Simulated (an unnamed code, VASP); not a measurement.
## InGa3N4 in VASP and in the unnamed code

Contents of POSCAR:

```
InGa3N4
1.0
    3.1896426943      0.0000000000      0.0000000000
    0.0000000000      6.4195795828      0.0000000000
    0.0000000000      0.0000000000      4.5279173614
Ga N In
3 4 1
Direct
    0.0000000000      0.7598914824     -0.0003058212
    0.5000000000      0.0000000000      0.4971145819
    0.0000000000      0.2401085176     -0.0003058212
    0.5000000000      0.7684737589      0.2356123683
    0.0000000000      0.0000000000      0.7396601746
    0.5000000000      0.2315262411      0.2356123683
    0.0000000000      0.5000000000      0.7940316134
    0.5000000000      0.5000000000      0.4985805360
```

File INCAR.step1:

```
SYSTEM = InGa3N4
ALGO = Normal
EDIFF = 1E-5
ENCUT = 660
GGA = PE
GGA_COMPAT = .FALSE.
ISMEAR = 0
LASPH = .TRUE.
LCHARG = .FALSE.
LREAL = .FALSE.
LWAVE = .TRUE.
NBANDS = 46
NELM = 120
PREC = Accurate
SIGMA = 0.01
```

The input INCAR.step2:

```
SYSTEM = InGa3N4
ALGO = Normal
EDIFF = 1E-6
ENCUT = 660
GGA_COMPAT = .FALSE.
ISIF = 2
ISMEAR = 0
ISTART = 1
LASPH = .TRUE.
LCHARG = .FALSE.
LMIXTAU = .TRUE.
LREAL = .FALSE.
LWAVE = .FALSE.
METAGGA = R2SCAN
NBANDS = 46
NELM = 120
PREC = Accurate
SIGMA = 0.01
```

File KPOINTS:

```
k-points
0
G
  6 4 4
  0 0 0
```

Input for the unnamed code:

```yaml
crystal:
  lattice:
    - [3.1896426943, 0.0, 0.0]
    - [0.0, 6.4195795828, 0.0]
    - [0.0, 0.0, 4.5279173614]
  atoms:
    - { symbol: Ga, position: [0.0, 0.7598914824, -0.0003058212] }
    - { symbol: "N", position: [0.5, 0.7684737589, 0.2356123683] }
    - { symbol: Ga, position: [0.5, 0.0, 0.4971145819] }
    - { symbol: "N", position: [0.0, 0.0, 0.7396601746] }
    - { symbol: Ga, position: [0.0, 0.2401085176, -0.0003058212] }
    - { symbol: "N", position: [0.5, 0.2315262411, 0.2356123683] }
    - { symbol: In, position: [0.5, 0.5, 0.498580536] }
    - { symbol: "N", position: [0.0, 0.5, 0.7940316134] }
kpoints:
  mp_grid: { grid: [6, 4, 4] }
hamiltonian:
  xc: r2scan
scf:
  occupations: { method: fixed }
  n_extra_bands: 6
output:
  forces: true
  stress: true
  eigenvalues: true
```

Alike in both runs: task single point; functional r2SCAN; k mesh 6 × 4 × 4; no spin polarisation.

|  | VASP | unnamed code |
| --- | --- | --- |
| version | VASP 6.6.1 | unnamed code |
| potentials or method | VASP PAW PBE potentials, release 64 (Ga_d, N, In_d) | plane waves, PAW |
| plane-wave cutoff (eV) | 660 | 500 |
| occupations | gaussian, width 0.01 eV | fixed |
| valence electrons in the cell | 72 | 72 |

|  | VASP | unnamed code | unnamed code less VASP |
| --- | --- | --- | --- |
| gap on the k mesh at the Fermi level (eV) | 1.59 | 1.59 | -0.005 |
| pressure (GPa) | 14.0 | 12.7 | -1.23 |
| rms of the force components (eV/Å) | 0.056 | 0.057 | +0.0012 |

VASP's potentials were made for PBE, not for r2SCAN.

Cost of the runs:

- unnamed code: 16 s of wall time on 2 threads of an Arm Neoverse V1, started by `dft run input.yaml --threads 2 --pin off --max-ram 3686MiB --backend cpu --events-out ev --progress --plain --runs-dir out`.

Each run was timed once on a shared host, so it is rough. A run may also have computed things that aren't shown. The unnamed code was a development build.
